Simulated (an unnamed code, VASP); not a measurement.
# GaAs: VASP beside the unnamed code

```
CELL_PARAMETERS angstrom
0.00000 2.87500 2.87500
2.87500 0.00000 2.87500
2.87500 2.87500 0.00000
ATOMIC_POSITIONS crystal
Ga 0.00602 0.00602 0.00602
As 0.25000 0.25000 0.25000
```

Alike in both runs: task single point; functional HSE06; k mesh 4 × 4 × 4; occupations fermi-dirac, width 0.05 eV; no spin polarisation.

|  | VASP | unnamed code |
| --- | --- | --- |
| version | VASP 6.6.1 | unnamed-code development build |
| potentials or method | VASP PAW PBE potentials, release 64 (Ga_d, As) | plane waves, PAW datasets (generated soft set 1) |
| plane-wave cutoff (eV) | 520 | 420 |
| valence electrons in the cell | 18 | 28 |

|  | VASP | unnamed code | unnamed code less VASP |
| --- | --- | --- | --- |
| gap on the k mesh at the Fermi level (eV) | 0.93 | 0.94 | +0.007 |
| rms of the force components (eV/Å) | 0.337 | 0.338 | +0.0011 |

Atom by atom the forces differ by 0.001 eV/Å (rms over components). With one functional, cell and mesh, what is left measures potentials, basis and numerics. VASP's potentials hold 18 valence electrons a cell and the unnamed code's 28, so a difference there can come from the potentials and not from the codes. The unnamed code's warnings: stress exchange threshold loose, stress scf threshold loose.

The k mesh is coarse, so the values compare programs but aren't converged.

The command was `mpirun -np 1 vasp_std > vasp.out`.
